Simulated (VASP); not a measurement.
Write the native input for VASP 6.6.1 that does the following.

| Item | Value |
| --- | --- |
| Task | single point |
| Functional | PBE |
| Potentials or basis | VASP PAW PBE potentials, release 64 (Ta_pv, F) |
| Cutoff | 600 eV |
| k mesh | 6 × 6 × 4 |
| Occupations | gaussian, width 0.2 eV |
| Spin | no spin polarisation |
| Dipole correction | no |
| Further INCAR settings | ALGO = Normal; EDIFF = 1e-06; NBANDS = 26 |

The structure of TaF lies in POSCAR:

```
TaF
1.0
    2.7676277004      0.0000000000      0.0000000000
    0.0000000000      2.7676277004      0.0000000000
    0.0000000000      0.0000000000      7.4966778339
Ta F
2 2
Direct
    0.0000000000      0.5000000000      0.8533002804
    0.5000000000      0.0000000000      0.1466997196
    0.5000000000      0.0000000000      0.6664192157
    0.0000000000      0.5000000000      0.3335807843
```

These files were run (other wordings do the same):

INCAR

```
PREC     = Accurate       # precision mode
ENCUT    = 600            # plane-wave cutoff, eV
EDIFF    = 1E-6           # SCF threshold, eV
ISMEAR   = 0              # smearing method
SIGMA    = 0.2            # smearing width, eV
LREAL    = F              # projectors in reciprocal space
LASPH    = T              # aspherical terms in the spheres
NELM     = 120            # most SCF steps
ALGO     = Normal         # electronic algorithm
ISIF     = 2              # what is computed and relaxed
LWAVE    = F              # write WAVECAR
LCHARG   = F              # write CHGCAR
GGA      = PE             # functional
NBANDS   = 26             # bands
GGA_COMPAT= F
```

KPOINTS

```
Automatic mesh
0
Gamma
  6 6 4
```

Potentials or basis: VASP PAW PBE potentials, release 64 (Ta_pv, F).

Command:

```bash
$ cat potpaw_PBE.64/Ta_pv/POTCAR potpaw_PBE.64/F/POTCAR > POTCAR
$ mpirun -np 1 vasp_std > vasp.out
```

Results of the run:

| Property | Result |
| --- | --- |
| Pressure | 0.3 GPa |
| Largest force | 0.006 eV/Å |
| Band gap on the k mesh | 0.62 eV (least direct gap 1.01 eV) |

Caveat: spin-orbit coupling is left out, which moves the levels of the heavy elements.

Run time: 54 s on 1 thread of Intel(R) Xeon(R) Processor (Emerald Rapids) (shared host), peak memory 0.2 GiB.
